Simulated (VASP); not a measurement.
**BeH4: single point with PBE+D3(BJ)**

The system is BeH4.

```
CELL_PARAMETERS angstrom
2.50646 0.00000 0.00000
0.00000 2.50646 0.00000
0.00000 0.00000 4.88449
ATOMIC_POSITIONS crystal
Be 0.50000 0.50000 0.50000
H 0.00000 0.50000 0.69499
H 0.50000 0.00000 0.69499
H 0.00000 0.50000 0.30501
H 0.50000 0.00000 0.30501
```

```
Program                : VASP 6.6.1
Task                   : single point
Functional             : PBE
Dispersion             : D3(BJ)
Potentials or basis    : VASP PAW PBE potentials, release 64 (Be, H)
Cutoff                 : 600 eV
k mesh                 : 16 × 16 × 8
Occupations            : methfessel-paxton, width 0.1 eV
Spin                   : no spin polarisation
Dipole correction      : no
Further INCAR settings : ALGO = Normal; EDIFF = 1e-06; NBANDS = 11
```

```
Pressure                   : -2.1 GPa
Largest force              : 0.003 eV/Å
Band gap on the k mesh     : zero (bands 3 and 4 overlap by 6.22 eV)
Dispersion energy per atom : -0.083 eV
```

Forces on the atoms (eV/Å):
```
Be   0.000  0.000  0.000
H    0.000  0.000  0.003
H    0.000  0.000  0.003
H    0.000  0.000 -0.003
H    0.000  0.000 -0.003
```

Stress tensor (GPa, compression positive):
```
-2.12  0.00  0.00
 0.00 -2.12  0.00
 0.00  0.00 -1.93
```

Levels at points of the mesh, in eV from the Fermi level:
| k point | band 1 | band 2 | band 3 | band 4 | band 5 | band 6 | band 7 | band 8 |
| --- | --- | --- | --- | --- | --- | --- | --- | --- |
| (0.00, 0.00, 0.00) | -11.50 | -7.65 | 2.20 | 4.19 | 7.71 | 9.40 | 9.40 | 14.60 |
| (0.50, 0.00, 0.00) | -7.04 | -6.17 | -2.98 | -1.28 | 7.09 | 8.14 | 12.04 | 16.47 |
| (0.50, 0.50, 0.00) | -4.58 | -4.58 | 0.95 | 0.95 | 4.17 | 5.11 | 5.19 | 11.21 |
| (0.00, 0.00, 0.50) | -11.27 | -8.26 | 4.30 | 5.92 | 6.88 | 7.47 | 9.45 | 9.45 |
| (0.50, 0.00, 0.50) | -6.90 | -5.96 | -3.45 | -1.93 | 10.80 | 11.30 | 12.06 | 12.25 |
| (0.50, 0.50, 0.50) | -4.48 | -4.48 | 0.53 | 0.53 | 4.56 | 4.68 | 5.44 | 9.64 |

Wall time 40 s on 1 thread of Intel Xeon 8481C, on a shared host, peak memory 0.22 GiB.

Caveat: three body term missing.
